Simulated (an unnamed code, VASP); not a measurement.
Ti12Si: VASP beside the unnamed code

Contents of INCAR:

```
SYSTEM = Ti12Si
  ALGO = Normal
  DIPOL = 0.5 0.5 0.307
  EDIFF = 1E-6
  ENCUT = 520
  GGA = PE
  IDIPOL = 3
  ISIF = 2
  ISMEAR = 0
  IVDW = 12
  LASPH = .True.
  LCHARG = .True.
  LDIPOL = .True.
  LELF = .True.
  LREAL = .False.
  LVACPOTAV = .True.
  LVHAR = .True.
  LWAVE = .False.
  NBANDS = 86
  NELM = 60
  PREC = Accurate
  SIGMA = 0.1
```

The input KPOINTS:

```
k-points
0
Gamma
  6 6 1
  0 0 0
```

POSCAR

```
Ti12Si
1.0
    5.7099611434      0.0000000000      0.0000000000
   -2.8549805717      4.9449714048      0.0000000000
    0.0000000000      0.0000000000     21.5932633302
Ti Si
12 1
Direct
    0.3333333333      0.1666666667      0.1852429593
    0.3333333333      0.6666666667      0.1852429593
    0.8333333333      0.1666666667      0.1852429593
    0.8333333333      0.6666666667      0.1852429593
    0.1666666667      0.3333333333      0.2894365806
    0.1666666667      0.8333333333      0.2894365806
    0.6666666667      0.3333333333      0.2894365806
    0.6666666667      0.8333333333      0.2894365806
    0.0000000000      0.0000000000      0.3933293083
    0.0000000000      0.5000000000      0.3933293083
    0.5000000000      0.0000000000      0.3933293083
    0.5000000000      0.5000000000      0.3933293083
    0.1666666667      0.3333333333      0.5229993798
```

Input for the unnamed code:

```yaml
crystal:
  lattice:
    - [5.7099611434, 0.0, 0.0]
    - [-2.8549805717, 4.9449714048, 0.0]
    - [0.0, 0.0, 21.5932633302]
  atoms:
    - { symbol: Ti, position: [0.3333333333, 0.1666666667, 0.1852429593] }
    - { symbol: Ti, position: [0.3333333333, 0.6666666667, 0.1852429593] }
    - { symbol: Ti, position: [0.8333333333, 0.1666666667, 0.1852429593] }
    - { symbol: Ti, position: [0.8333333333, 0.6666666667, 0.1852429593] }
    - { symbol: Ti, position: [0.1666666667, 0.3333333333, 0.2894365806] }
    - { symbol: Ti, position: [0.1666666667, 0.8333333333, 0.2894365806] }
    - { symbol: Ti, position: [0.6666666667, 0.3333333333, 0.2894365806] }
    - { symbol: Ti, position: [0.6666666667, 0.8333333333, 0.2894365806] }
    - { symbol: Ti, position: [0.0, 0.0, 0.3933293083] }
    - { symbol: Ti, position: [0.0, 0.5, 0.3933293083] }
    - { symbol: Ti, position: [0.5, 0.0, 0.3933293083] }
    - { symbol: Ti, position: [0.5, 0.5, 0.3933293083] }
    - { symbol: Si, position: [0.1666666667, 0.3333333333, 0.5229993798] }
basis:
  ecutwfc: 420
kpoints:
  mp_grid: { grid: [6, 6, 1] }
hamiltonian:
  xc: pbe
  pseudopotentials: { kind: paw, paw: { folder: soft_1 } }
  dispersion: d3bj
scf:
  occupations: { method: gaussian, width: 0.1 }
output:
  forces: true
  eigenvalues: true
efield:
  axis: 3
  dipole_correction: true
  ramp_width: 0.04
```

Alike in both runs: task single point; functional PBE; dispersion D3(BJ); k mesh 6 × 6 × 1; occupations gaussian, width 0.1 eV; no spin polarisation.

|  | VASP | unnamed code |
| --- | --- | --- |
| version | VASP 6.6.1 | unnamed code |
| potentials or method | VASP PAW PBE potentials, release 64 (Ti_sv, Si) | scalar-relativistic, plane waves, PAW |
| plane-wave cutoff (eV) | 520 | 420 |
| valence electrons in the cell | 148 | 148 |

```csv
,VASP,unnamed code,unnamed code less VASP
gap on the k mesh at the Fermi level (eV),none,none,-
rms of the force components (eV/Å),0.514,0.514,+0.0001
"work function, face that differs most (eV)",4.66,4.66,+0.007
```

Atom by atom the forces differ by 0.007 eV/Å (rms over components). A gap of «none» marks a metal or a gap that the smearing closes.

Time and hardware:

|  | VASP | unnamed code |
| --- | --- | --- |
| wall time | not given | 8.1 s |
| run on | 1 core | 2 threads |
| processor | Intel Xeon 6975P-C (Granite Rapids) | AMD EPYC 9R45 (Zen 5) |
| launch command | `mpirun -np 1 vasp_std > vasp.out` | `dft run input.yaml --threads 2 --pin off --max-ram 6144MiB --backend cpu --events-out ev --progress --plain --runs-dir out` |

Each time is that of a single run on a shared host, so it is rough. A run may also have computed things that aren't shown. The unnamed code was a development build.
